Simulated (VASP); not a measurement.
# GaAs (F-43m) in VASP: single point with PBE

Aim: the single point of GaAs with PBE.

Everything below comes from runs of VASP 6.6.1. Logs are shortened: lines on timing, memory, paths and dates and some standing lists are left out, and cuts for length are marked.

## Step 1: The cell of the first run

The structure is cubic, space group F-43m (No. 216). Conventional cell: a = 5.746 Å, b = 5.746 Å, c = 5.746 Å, α = 90.00°, β = 90.00°, γ = 90.00°. Within 3.3 Å of Ga (site symmetry -43m) lie 4 As at 2.49 Å. Within 3.3 Å of As (site symmetry -43m) lie 4 Ga at 2.49 Å.

## Step 2: Single point, PBE

INCAR

```
SYSTEM = GaAs
PREC = Accurate ; ENCUT = 500
EDIFF = 1E-6 ; ISMEAR = 0
SIGMA = 0.02 ; LREAL = .False.
LASPH = .True. ; NELM = 120
ALGO = Normal ; ISIF = 2
LWAVE = .False. ; LCHARG = .False.
GGA = PE ; NBANDS = 16
GGA_COMPAT = .False.
```

KPOINTS

```
regular mesh
0
Gamma
  12 12 12
  0 0 0
```

POSCAR

```
GaAs
1.0
    0.0000000000      2.8729561779      2.8729561779
    2.8729561779      0.0000000000      2.8729561779
    2.8729561779      2.8729561779      0.0000000000
Ga As
1 1
Direct
    0.0000000000      0.0000000000      0.0000000000
    0.2500000000      0.2500000000      0.2500000000
```

Potentials or basis: VASP PAW PBE potentials, release 64 (Ga_d, As).

The run is started by

```console
> cat potpaw_PBE.64/Ga_d/POTCAR potpaw_PBE.64/As/POTCAR > POTCAR
> mpirun -np 1 vasp_std > vasp.out
```

OUTCAR:

```text
SYSTEM = GaAs
   PREC = Accurate
   ENCUT = 500
   EDIFF = 1E-6
   ISMEAR = 0
   LREAL = .False.
   LASPH = .True.
   NELM = 120
   ISIF = 2
   GGA = PE

 ion  position               nearest neighbor table
   1  0.000  0.000  0.000-   2 2.49   2 2.49   2 2.49   2 2.49
   2  0.250  0.250  0.250-   1 2.49   1 2.49   1 2.49   1 2.49

  LATTYP: Found a face centered cubic cell.
 ALAT       =     5.7459123558

  Lattice vectors:

 A1 = (   0.0000000000,   2.8729561779,   2.8729561779)
 A2 = (   2.8729561779,   0.0000000000,   2.8729561779)
 A3 = (   2.8729561779,   2.8729561779,   0.0000000000)

Analysis of symmetry for initial positions (statically):
=====================================================================
 Subroutine PRICEL returns:
 Original cell was already a primitive cell.

 Routine SETGRP: Setting up the symmetry group for a
 face centered cubic supercell.

 Subroutine GETGRP returns: Found 24 space group operations
 (whereof 24 operations were pure point group operations)
 out of a pool of 48 trial point group operations.

The static configuration has the point symmetry T_d .

Analysis of symmetry for dynamics (positions and initial velocities):
=====================================================================
 Subroutine PRICEL returns:
 Original cell was already a primitive cell.

 Routine SETGRP: Setting up the symmetry group for a
 face centered cubic supercell.

 Subroutine GETGRP returns: Found 24 space group operations
 (whereof 24 operations were pure point group operations)
 out of a pool of 48 trial point group operations.

The dynamic configuration has the point symmetry T_d .

 Subroutine INISYM returns: Found 24 space group operations
 (whereof 24 operations are pure point group operations),
 and found     1 'primitive' translations

----------------------------------------------------------------------------------------

                                     Primitive cell

  volume of cell :      47.4261

  direct lattice vectors                    reciprocal lattice vectors
     0.000000000  2.872956178  2.872956178    -0.174036765  0.174036765  0.174036765
     2.872956178  0.000000000  2.872956178     0.174036765 -0.174036765  0.174036765
     2.872956178  2.872956178  0.000000000     0.174036765  0.174036765 -0.174036765

  length of vectors
     4.062973591  4.062973591  4.062973591     0.301440520  0.301440520  0.301440520

  position of ions in fractional coordinates (direct lattice)
     0.000000000  0.000000000  0.000000000
     0.250000000  0.250000000  0.250000000

  ion indices of the primitive-cell ions
   primitive index   ion index
                 1           1
                 2           2

----------------------------------------------------------------------------------------

 KPOINTS: regular mesh

Automatic generation of k-mesh.
 Grid dimensions read from file:
 generate k-points for:   12   12   12

 Generating k-lattice:

  Cartesian coordinates                     Fractional coordinates (reciprocal lattice)
    -0.014503064  0.014503064  0.014503064     0.083333333  0.000000000  0.000000000
     0.014503064 -0.014503064  0.014503064     0.000000000  0.083333333  0.000000000
     0.014503064  0.014503064 -0.014503064     0.000000000  0.000000000  0.083333333

  Length of vectors
     0.025120043  0.025120043  0.025120043

  Shift w.r.t. Gamma in fractional coordinates (k-lattice)
     0.000000000  0.000000000  0.000000000

 Subroutine IBZKPT returns following result:
 ===========================================

 Found     72 irreducible k-points:

 Following reciprocal coordinates:
            Coordinates               Weight
  0.000000  0.000000  0.000000      1.000000
  0.083333  0.000000  0.000000      8.000000
  0.166667  0.000000  0.000000      8.000000
  0.250000  0.000000  0.000000      8.000000
  0.333333  0.000000  0.000000      8.000000
  0.416667  0.000000  0.000000      8.000000
[... 16 lines left out ...]
  0.500000  0.166667  0.000000     24.000000
 -0.416667  0.166667  0.000000     24.000000
 [... further k-points ...]
   k-points           NKPTS =     72   k-points in BZ     NKDIM =     72   number of bands    NBANDS=     16
   number of dos      NEDOS =    301   number of ions     NIONS =      2
   total plane-waves  NPLWV =  27000
   dimension x,y,z NGX =    30 NGY =   30 NGZ =   30
   dimension x,y,z NGXF=    60 NGYF=   60 NGZF=   60
   ions per type =               1   1
   NGX,Y,Z   is equivalent  to a cutoff of  12.28, 12.28, 12.28 a.u.
   NGXF,Y,Z  is equivalent  to a cutoff of  24.55, 24.55, 24.55 a.u.
 SYSTEM =  GaAs
   PREC   = accura    normal or accurate (medium, high low for compatibility)
   ISTART =      0    job   : 0-new  1-cont  2-samecut
   ICHARG =      2    charge: 1-file 2-atom 10-const
   ISPIN  =      1    spin polarized calculation?
   LNONCOLLINEAR =      F non collinear calculations
   LSORBIT =      F    spin-orbit coupling
   LASPH  =      T    aspherical Exc in radial PAW
   ENCUT  =  500.0 eV  36.75 Ry    6.06 a.u.   7.41  7.41  7.41*2*pi/ulx,y,z
   NELM   =    120;   NELMIN=  2; NELMDL= -5     # of ELM steps
   EDIFF  = 0.1E-05   stopping-criterion for ELM
   LREAL  =      F    real-space projection
   EDIFFG = 0.1E-04   stopping-criterion for IOM
   NSW    =      0    number of steps for IOM
   IBRION =     -1    ionic relax: 0-MD 1-quasi-New 2-CG
   NFREE  =      0    steps in history (QN), initial steepest desc. (CG)
   ISIF   =      2    stress and relaxation
   ISYM   =      2    0-nonsym 1-usesym 2-fastsym
   POTIM  = 0.5000    time-step for ionic-motion
   TEBEG  =    0.0;   TEEND  =   0.0 temperature during run
   PSTRESS=    0.0 pullay stress
   NELECT =      18.0000    total number of electrons
   NUPDOWN=      -1.0000    fix difference up-down
   EMIN   =  10.00;   EMAX   =-10.00  energy-range for DOS
   EFERMI =   0.00;   METHOD = LEGACY
   ISMEAR =     0;   SIGMA  =   0.02  broadening in eV -4-tet -1-fermi 0-gaus
   EFERMI_NEDOS =   21; number of points for ismear=-14 and -15
   IALGO  =     38    algorithm
   IMIX   =      4    mixing-type and parameters
     AMIX     =   0.40;   BMIX     =  1.00
     AMIX_MAG =   1.60;   BMIX_MAG =  1.00
  volume/ion in A,a.u.               =      23.71       160.02
  Fermi-wavevector in a.u.,A,eV,Ry     =   1.185296  2.239884 19.115173  1.404926
  Thomas-Fermi vector in A             =   2.321492
   LORBIT       =      0    0 simple, 1 ext, 2 COOP (PROOUT), +10 PAW based schemes
   GGA     = PE    functional components
   LHFCALC =     F    Hartree Fock is set to
   AEXX    =    0.0000 exact exchange contribution
   IVDW    =     0    specifies the selected vdW correction
   LEPSILON=     F    determine dielectric tensor
   LRPA    =     F    only Hartree local field effects (RPA)
 non-spin polarized calculation
 Gauss-broadening in eV      SIGMA  =   0.02
  energy-cutoff  :      500.00
  volume of cell :       47.43
 maximum number of plane-waves:      1243
 NGX is ok and might be reduce to    30

 number of electron      17.9999987 magnetization

 Free energy of the ion-electron system (eV)
  ---------------------------------------------------
  ext. energy  EPLUGINS =         0.00000000
  ---------------------------------------------------
  free energy    TOTEN  =        -8.27618123 eV

  energy without entropy =       -8.27618123  energy(sigma->0) =       -8.27618123

 E-fermi :   3.5695     XC(G=0):  -9.3718

 val. band max:        3.4865031712   @ k =   0.0000   0.0000   0.0000
 cond. band min:       3.6478292833   @ k =   0.0000   0.0000   0.0000
 fundamental gap:      0.1613261121
 Fermi energy:         3.5694868412

 k-point     1 :       0.0000    0.0000    0.0000
  band No.  band energies     occupation
      1     -11.2387      2.00000
      2     -11.2387      2.00000
      3     -11.2387      2.00000
      4     -11.1707      2.00000
      5     -11.1707      2.00000
      6      -8.9012      2.00000
[... 8 lines left out ...]
     15      13.4898      0.00000
     16      13.4898      0.00000

 k-point     2 :       0.0833    0.0000    0.0000
  band No.  band energies     occupation
      1     -11.2436      2.00000
      2     -11.2373      2.00000
      3     -11.2373      2.00000
      4     -11.1708      2.00000
      5     -11.1708      2.00000
      6      -8.8251      2.00000
[... 8 lines left out ...]
     15      12.9890      0.00000
     16      12.9890      0.00000

 k-point     3 :       0.1667    0.0000    0.0000
  band No.  band energies     occupation
      1     -11.2565      2.00000
      2     -11.2337      2.00000
      3     -11.2337      2.00000
      4     -11.1708      2.00000
      5     -11.1708      2.00000
      6      -8.6035      2.00000
[... 8 lines left out ...]
     15      12.4670      0.00000
     16      12.4670      0.00000

 k-point     4 :       0.2500    0.0000    0.0000
  band No.  band energies     occupation
      1     -11.2731      2.00000
      2     -11.2292      2.00000
      3     -11.2292      2.00000
      4     -11.1704      2.00000
      5     -11.1704      2.00000
      6      -8.2586      2.00000
[... 8 lines left out ...]
     15      12.4416      0.00000
     16      12.4416      0.00000
[... 324 lines left out ...]
 k-point    22 :       0.4167    0.1667    0.0000
  band No.  band energies     occupation
      1     -11.3021      2.00000
      2     -11.2195      2.00000
      3     -11.2164      2.00000
      4     -11.1761      2.00000
      5     -11.1655      2.00000
      6      -7.4767      2.00000
[... 8 lines left out ...]
     15      14.1851      0.00000
     16      15.0621      0.00000

 k-point    23 :       0.5000    0.1667    0.0000
  band No.  band energies     occupation
      1     -11.3077      2.00000
      2     -11.2187      2.00000
      3     -11.2154      2.00000
      4     -11.1737      2.00000
      5     -11.1662      2.00000
      6      -7.1588      2.00000
[... 8 lines left out ...]
     15      14.7582      0.00000
     16      15.1459      0.00000

 k-point    24 :      -0.4167    0.1667    0.0000
  band No.  band energies     occupation
      1     -11.3077      2.00000
      2     -11.2189      2.00000
      3     -11.2162      2.00000
      4     -11.1712      2.00000
      5     -11.1683      2.00000
      6      -7.1083      2.00000
[... 8 lines left out ...]
     15      13.7013      0.00000
     16      14.4071      0.00000

 [... further k-points ...]

------------------------ aborting loop because EDIFF is reached ----------------------------------------

  FORCE on cell =-STRESS in cart. coord.  units (eV):
  Direction    XX          YY          ZZ          XY          YZ          ZX
  --------------------------------------------------------------------------------------
  -------------------------------------------------------------------------------------
  Total        0.0385012      0.0385012      0.0385012      0.0000000      0.0000000      0.0000000
  in kB        1.3006721      1.3006721      1.3006721      0.0000000      0.0000000      0.0000000
  external PRESSURE =       1.3006721 kB  Pullay stress =       0.0000000 kB

 VOLUME and BASIS-vectors are now :
 -----------------------------------------------------------------------------
  energy-cutoff  :      500.00
  volume of cell :       47.43
      direct lattice vectors                 reciprocal lattice vectors
     0.000000000  2.872956178  2.872956178    -0.174036765  0.174036765  0.174036765
     2.872956178  0.000000000  2.872956178     0.174036765 -0.174036765  0.174036765
     2.872956178  2.872956178  0.000000000     0.174036765  0.174036765 -0.174036765

 POSITION                                       TOTAL-FORCE (eV/Angst)
 -----------------------------------------------------------------------------------
      0.00000      0.00000      0.00000        -0.000000     -0.000000     -0.000000
      1.43648      1.43648      1.43648         0.000000      0.000000      0.000000
 -----------------------------------------------------------------------------------
    total drift:                                0.000000      0.000000      0.000000

  FREE ENERGIE OF THE ION-ELECTRON SYSTEM (eV)
  ---------------------------------------------------
  free  energy   TOTEN  =        -8.2761812289 eV

  energy  without entropy=       -8.2761812289  energy(sigma->0) =       -8.27618123
```

Run time: 54 s. Hardware: 1 thread of Intel Xeon (Emerald Rapids), shared host; peak memory 0.2 GiB.

What came out:

```yaml
Free_energy: -8.2762 eV
Pressure: 0.1 GPa
Band_gap_on_the_k_mesh: 0.16 eV
```

Levels at points of the mesh, in eV from the valence-band top:
```
           k point  band 6  band 7  band 8  band 9  band 10  band 11  band 12  band 13
(0.00, 0.00, 0.00)  -12.39    0.00    0.00    0.00     0.16     3.72     3.72     3.72
(0.50, 0.00, 0.00)  -10.77   -6.38   -1.07   -1.07     0.87     4.62     4.62     7.70
(0.50, 0.50, 0.00)  -10.09   -6.60   -2.51   -2.51     1.55     1.68     9.79     9.79
```

Caveat: semilocal functionals underestimate gaps, and a narrow one can read as zero.
